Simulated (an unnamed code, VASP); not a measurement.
## One calculation of Cu, two programs

The input INCAR:

```
SYSTEM = Cu
PREC = Accurate
ENCUT = 520
EDIFF = 1E-6
ISMEAR = 0
SIGMA = 0.15
LREAL = .False.
LASPH = .True.
NELM = 80
ALGO = Fast
ISIF = 2
LWAVE = .False.
LCHARG = .False.
GGA = PS
NBANDS = 18
```

The input KPOINTS:

```
Automatic mesh
0
Gamma
  22 22 20
  0 0 0
```

File POSCAR:

```
Cu
1.0
    1.1034861402     -3.8970385745      0.0000000000
    1.1034861402      3.8970385745      0.0000000000
    0.0000000000      0.0000000000      2.4286519230
Cu
2
Direct
    0.1338543804      0.8661456196      0.2500000000
    0.8661456196      0.1338543804      0.7500000000
```

Input for the unnamed code:

```yaml
crystal:
  lattice:
    - [1.1034861402, -3.8970385745, 0.0]
    - [1.1034861402, 3.8970385745, 0.0]
    - [0.0, 0.0, 2.428651923]
  atoms:
    - { symbol: Cu, position: [0.1338543804, 0.8661456196, 0.25] }
    - { symbol: Cu, position: [0.8661456196, 0.1338543804, 0.75] }
basis:
  ecutwfc: 520.0
kpoints:
  mp_grid: { grid: [22, 22, 20] }
hamiltonian:
  xc: pbesol
  pseudopotentials: { kind: paw, paw: { folder: soft_1 } }
scf:
  occupations: { method: gaussian, width: 0.15 }
output:
  forces: true
  stress: true
  eigenvalues: true
```

Change from the starting cell: volume 10.444 Å^3 an atom, stretch along a over the lengths across it, relative to the relaxed cell 0.9230.

Alike in both runs: task single point; functional PBEsol; k mesh 22 × 22 × 20; occupations gaussian, width 0.15 eV; no spin polarisation.

|  | VASP | unnamed code |
| --- | --- | --- |
| version | VASP 6.6.1 | unnamed code |
| potentials or method | VASP PAW PBE potentials, release 64 (Cu) | scalar-relativistic, plane waves, PAW |
| plane-wave cutoff (eV) | 520 | 520 |
| valence electrons in the cell | 22 | 38 |

The unnamed code gave:

```
gap on the k mesh at the Fermi level (eV) : none
rms of the force components (eV/Å)        : 0.264
```

Problem. Which values does VASP return?

Solution. gap on the k mesh at the Fermi level (eV): none; rms of the force components (eV/Å): 0.271.

VASP's potentials were made for PBE, not for PBEsol, and the unnamed code warns of the same on its side. Atom by atom the forces differ by 0.006 eV/Å (rms over components). A gap of «none» marks a metal or a gap that the smearing closes. VASP's potentials hold 22 valence electrons a cell and the unnamed code's 38, so a difference there can come from the potentials and not from the codes.

How long it took:

|  | unnamed code | VASP |
| --- | --- | --- |
| wall time | 48 s | not given |
| run on | 2 threads | 1 core |
| processor | Arm Neoverse N1 | Intel Xeon Platinum 8488C (Sapphire Rapids) |
| launch command | `dft run input.yaml --threads 2 --pin off --max-ram 4096MiB --backend cpu --events-out ev --progress --plain --runs-dir out` | `mpirun -np 1 vasp_std > vasp.out` |

Each time is that of a single run on a shared host, so it is rough. A run may also have computed things that aren't shown. The unnamed code was a development build.
